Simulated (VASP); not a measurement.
Cu4RuPtRhAu, 16 atoms in the cell. The typed cell holds 16 atoms: a = 5.427 Å, b = 5.307 Å, c = 8.897 Å, α = 91.23°, β = 90.71°, γ = 119.83°. 

```yaml
Program: VASP 6.6.1
Task: single point
Functional: PBE
Potentials_or_basis: VASP PAW PBE potentials, release 64 (Cu, Ru_pv, Rh_pv, Pt, Au)
Cutoff: 520 eV
k_mesh: 3 × 3 × 2, shifted
Occupations: gaussian, width 0.1 eV
Spin: no spin polarisation
Dipole_correction: no
Further_INCAR_settings: LREAL = Auto; ALGO = Fast; EDIFF = 1e-07; NBANDS = 108; ISYM = 0
```

Potentials or basis: VASP PAW PBE potentials, release 64 (Cu, Ru_pv, Rh_pv, Pt, Au).

The run is started by

```sh
$ cat potpaw_PBE.64/Cu/POTCAR potpaw_PBE.64/Ru_pv/POTCAR potpaw_PBE.64/Rh_pv/POTCAR potpaw_PBE.64/Pt/POTCAR potpaw_PBE.64/Au/POTCAR > POTCAR
$ mpirun -np 1 vasp_std > vasp.out
```

Hardware: 1 thread of Intel(R) Xeon(R) Platinum 8488C (Sapphire Rapids), with other jobs on the host.

**Question.** Estimate the wall time of this run.

**Answer.** It took 9.5 min on 1 thread of Intel(R) Xeon(R) Platinum 8488C (Sapphire Rapids), on a shared host, peak memory 0.42 GiB. Counts: scf iterations 27, k points 9.
